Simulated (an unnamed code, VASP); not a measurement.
Na2IBr: VASP beside the unnamed code

```xyz
4
Lattice="2.2180 1.2806 7.2346 -2.2180 1.2806 7.2346 0.0000 -2.5611 7.2346" Properties=species:S:1:pos:R:3 pbc="T T T"
Br    2.2180    1.2806    7.2346
I     0.0000    0.0000   10.8519
Na    0.0000    0.0000    5.5618
Na    0.0000    0.0000   16.1419
```

Alike in both runs: task single point; functional r2SCAN; k mesh 6 × 6 × 6; no spin polarisation.

```csv
,VASP,unnamed code
version,VASP 6.6.1,unnamed code
potentials or method,"VASP PAW PBE potentials, release 64 (Br, I, Na_pv)","plane waves, PAW"
plane-wave cutoff (eV),520,500
occupations,"gaussian, width 0.01 eV",fixed
valence electrons in the cell,28,42
```

VASP gave:

- gap on the k mesh at the Fermi level (eV): 3.99
- pressure (GPa): -0.6
- rms of the force components (eV/Å): 0.001

Problem. Estimate the unnamed code's values.

Solution. gap on the k mesh at the Fermi level (eV): 3.98; pressure (GPa): -0.5; rms of the force components (eV/Å): 0.005.

VASP's potentials were made for PBE, not for r2SCAN. Atom by atom the forces differ by 0.004 eV/Å (rms over components). VASP's potentials hold 28 valence electrons a cell and the unnamed code's 42, so a difference there can come from the potentials and not from the codes.

Spin-orbit coupling is off throughout.

Time and hardware:

- unnamed code: 5.6 s of wall time on 2 threads of an Arm Neoverse V2, started by `dft run input.yaml --threads 2 --pin off --max-ram 2764MiB --backend cpu --events-out ev --progress --plain --runs-dir out`.

Each time is that of a single run on a shared host, so it is rough. A run may also have computed things that aren't shown. The unnamed code was a development build.
